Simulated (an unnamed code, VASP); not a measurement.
# One calculation of AlAs, two programs

Contents of INCAR:

```
SYSTEM = AlAs
PREC = Accurate ; ENCUT = 400
EDIFF = 1E-8 ; ISMEAR = -1
SIGMA = 0.05 ; LREAL = .FALSE.
LASPH = .TRUE. ; NELM = 120
ALGO = Normal ; ISIF = 2
LWAVE = .FALSE. ; LCHARG = .FALSE.
GGA = PS ; LEFG = .TRUE.
NBANDS = 11 ; GGA_COMPAT = .FALSE.
```

The input KPOINTS:

```
regular mesh
0
G
  10 10 10
  0 0 0
```

Contents of POSCAR:

```
AlAs
1.0
    0.0000000000      2.8491449171      2.8491449171
    2.8491449171      0.0000000000      2.8491449171
    2.8491449171      2.8491449171      0.0000000000
Al As
1 1
Direct
    0.0000000000      0.0000000000      0.0000000000
    0.7500000000      0.7500000000      0.7500000000
```

Input for the unnamed code:

```yaml
crystal:
  lattice:
    - [0.0, 2.8491449171, 2.8491449171]
    - [2.8491449171, 0.0, 2.8491449171]
    - [2.8491449171, 2.8491449171, 0.0]
  atoms:
    - { symbol: Al, position: [0.0, 0.0, 0.0] }
    - { symbol: As, position: [0.75, 0.75, 0.75] }
kpoints:
  mp_grid: { grid: [10, 10, 10] }
scf:
  occupations: { method: fermi_dirac, width: 0.05 }
hamiltonian:
  xc: pbesol
  pseudopotentials: { kind: all_electron, datasets: crystal }
output:
  forces: true
  stress: true
  eigenvalues: true
  efg: { contact_densities: true }
```

Change from the starting cell: volume scaled by 1.02, crystal datasets.

Alike in both runs: task electric field gradients; functional PBEsol; k mesh 10 × 10 × 10; occupations fermi-dirac, width 0.05 eV; no spin polarisation.

|  | VASP | unnamed code |
| --- | --- | --- |
| version | VASP 6.6.1 | unnamed code |
| potentials or method | VASP PAW PBE potentials, release 64 (Al, As), cutoff 400 eV | all-electron PAW with datasets made for the crystal, scalar-relativistic |

```csv
,VASP,unnamed code,unnamed code less VASP
pressure (GPa),-0.6,-0.9,-0.26
```

VASP's potentials were made for PBE, not for PBEsol. The unnamed code ran all-electron here, and VASP with PAW potentials.

Run times:

- unnamed code: 5.9 s of wall time on 1 thread of an Arm Neoverse V1, started by `dft run input.yaml --threads 1 --pin off --max-ram 3072MiB --backend cpu --events-out ev --progress --plain --runs-dir out`.

Each run was timed once on a shared host, so it is rough. A run may also have computed things that aren't shown. The unnamed code was a development build.
